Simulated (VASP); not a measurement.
Input of a VASP 6.6.1 run:

INCAR

```
ALGO     = Normal         # electronic algorithm
EDIFF    = 1E-6           # SCF threshold, eV
ENCUT    = 500            # plane-wave cutoff, eV
GGA      = CA             # functional
GGA_COMPAT= False        
ISIF     = 2              # what is computed and relaxed
ISMEAR   = 0              # smearing method
LASPH    = True           # aspherical terms in the spheres
LCHARG   = False          # write CHGCAR
LREAL    = False          # projectors in reciprocal space
LWAVE    = False          # write WAVECAR
NBANDS   = 12             # bands
NELM     = 120            # most SCF steps
PREC     = Accurate       # precision mode
SIGMA    = 0.1            # smearing width, eV
```

File KPOINTS:

```
k-points
0
Gamma
  18 18 18
```

Contents of POSCAR:

```
Ta
1.0
   -1.6263448626      1.6263448626      1.6263448626
    1.6263448626     -1.6263448626      1.6263448626
    1.6263448626      1.6263448626     -1.6263448626
Ta
1
Direct
    0.0000000000      0.0000000000      0.0000000000
```

Potentials or basis: VASP PAW LDA potentials, release 64 (Ta_pv).

Command:

```bash
$ cat potpaw_LDA.64/Ta_pv/POTCAR > POTCAR
$ mpirun -np 1 vasp_std > vasp.out
```

**Question.** Predict the pressure.

**Answer.** 0.9 GPa.

**Question.** What does it give for the band gap on the k mesh?

**Answer.** Zero (an odd number of electrons rules out a gap without spin polarisation).

Caveat: spin-orbit coupling is left out, which moves the levels of the heavy elements.

Cost: the LDA single point behind this took 23 s of wall time on one MPI rank of Intel Xeon 8481C. The host was shared with other jobs.
